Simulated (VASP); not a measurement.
Here is a VASP 6.6.1 calculation.

File INCAR:

```
SYSTEM = WS2
PREC = Accurate
ENCUT = 400
EDIFF = 1E-6
ISMEAR = 0
SIGMA = 0.05
LREAL = .FALSE.
LASPH = .TRUE.
NELM = 120
ALGO = Normal
ISIF = 2
LWAVE = .FALSE.
LCHARG = .TRUE.
LDIPOL = .TRUE.
IDIPOL = 3
DIPOL = 0.5 0.5 0.500
GGA = PE
IVDW = 12
LELF = .TRUE.
LVHAR = .TRUE.
LVACPOTAV = .TRUE.
NBANDS = 20
GGA_COMPAT = .FALSE.
NELMDL = -8
```

Contents of KPOINTS:

```
Automatic mesh
0
G
  12 12 1
  0 0 0
```

The input POSCAR:

```
WS2
1.0
    3.1593423861      0.0000000000      0.0000000000
   -1.5796711930      2.7360707656      0.0000000000
    0.0000000000      0.0000000000     23.1189237369
S W
2 1
Direct
    0.6666666667      0.3333333333      0.4318276962
    0.6666666667      0.3333333333      0.5681723041
    0.3333333333      0.6666666667      0.4999999997
```

Potentials or basis: VASP PAW PBE potentials, release 64 (S, W_sv).

The run is started by

```console
$ cat potpaw_PBE.64/S/POTCAR potpaw_PBE.64/W_sv/POTCAR > POTCAR
$ mpirun -np 1 vasp_std > vasp.out
```

(1) Predict the largest force.

(2) What does it give for the dispersion energy per atom?

Results:

(1) 0.005 eV/Å.

(2) -0.310 eV.

Timing: the PBE+D3(BJ) single point behind this (3 atoms in its input) took 88 s (wall time) on one MPI rank of Intel Xeon 8481C. The host was shared with other jobs.
